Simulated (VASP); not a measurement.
Input of a VASP 6.6.1 run:

The input INCAR:

```
SYSTEM = GaAs
  PREC = Accurate
  ENCUT = 400
  EDIFF = 1E-6
  ISMEAR = 0
  SIGMA = 0.02
  LREAL = .False.
  LASPH = .True.
  NELM = 120
  ALGO = Normal
  ISIF = 2
  LWAVE = .False.
  LCHARG = .False.
  LDIPOL = .True.
  IDIPOL = 3
  DIPOL = 0.5 0.5 0.500
  NBANDS = 16
  GGA_COMPAT = .False.
  NELMDL = -8
```

Contents of KPOINTS:

```
regular mesh
0
Gamma
  12 12 1
  0 0 0
```

The input POSCAR:

```
GaAs
1.0
    4.0870000000      0.0000000000      0.0000000000
   -2.0435000000      3.5394458253      0.0000000000
    0.0000000000      0.0000000000     28.0000000000
Ga As
1 1
Direct
    0.3333333333      0.6666666667      0.5076607143
    0.6666666667      0.3333333333      0.4923392857
```

Potentials or basis: VASP PAW LDA potentials, release 64 (Ga_d, As).

Command:

```bash
$ cat potpaw_LDA.64/Ga_d/POTCAR potpaw_LDA.64/As/POTCAR > POTCAR
$ mpirun -np 1 vasp_std > vasp.out
```

Task: What does it give for the largest force?

Result: 0.084 eV/Å.

Task: Estimate the band gap on the k mesh.

Result: 0.34 eV (least direct gap 0.86 eV).

Forces in eV/Å, atoms in the order of the input:
```
Ga   0.000  0.000  0.084
As   0.000  0.000 -0.084
```

Caveat: semilocal functionals underestimate gaps, and a narrow one can read as zero.

The LDA single point behind this (2 atoms in its input) took 1.9 min on one MPI rank of Intel Xeon 8481C. The host was shared with other jobs.
